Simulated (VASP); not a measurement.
A run of VASP 6.6.1 is set up as follows.

Contents of INCAR:

```
SYSTEM = Ni
ALGO     = Normal         ! electronic algorithm
EDIFF    = 1E-7           ! SCF threshold, eV
ENCUT    = 520            ! plane-wave cutoff, eV
GGA      = PE             ! functional
ISIF     = 2              ! what is computed and relaxed
ISMEAR   = 0              ! smearing method
ISPIN    = 2              ! spin polarisation
LASPH    = .True.         ! aspherical terms in the spheres
LCHARG   = .False.        ! write CHGCAR
LMAXMIX  = 4              ! l up to which the mixer works
LORBIT   = 11             ! projections on sites
LREAL    = .False.        ! projectors in reciprocal space
LWAVE    = .False.        ! write WAVECAR
MAGMOM   = 0.75 0.75      ! initial moments
NBANDS   = 21             ! bands
NELM     = 150            ! most SCF steps
PREC     = Accurate       ! precision mode
SIGMA    = 0.1            ! smearing width, eV
```

KPOINTS

```
k-points
0
Gamma
  20 20 14
  0 0 0
```

Contents of POSCAR:

```
Ni
1.0
    1.7768532555      1.7768532555      0.0000000000
   -1.7768532555      1.7768532555      0.0000000000
    0.0000000000      0.0000000000      3.4785348367
Ni
2
Direct
    0.0000000000      0.0000000000      0.0000000000
    0.5000000000      0.5000000000      0.5000000000
```

Potentials or basis: VASP PAW PBE potentials, release 64 (Ni).

Command:

```sh
$ cat potpaw_PBE.64/Ni/POTCAR > POTCAR
$ mpirun -np 1 vasp_std > vasp.out
```

Question: Predict the net moment.

Answer: 1.26 μB per cell.

Question: What does it give for the site moments?

Answer: Ni +0.64 μB.

Question: What does it give for the pressure?

Answer: -1.7 GPa.

Stress tensor (GPa, compression positive):
```
-2.42  0.00  0.00
 0.00 -2.42  0.00
 0.00  0.00 -0.12
```

Caveat: the cell differs from its parent crystal (biaxial strain in the a-b plane: +1.0 %, then relaxed in part).

Timing: the PBE single point behind this (2 atoms in its input) needed 5.1 min on one MPI rank of Intel Xeon 8259CL. The host was shared with other jobs, which can slow a run.
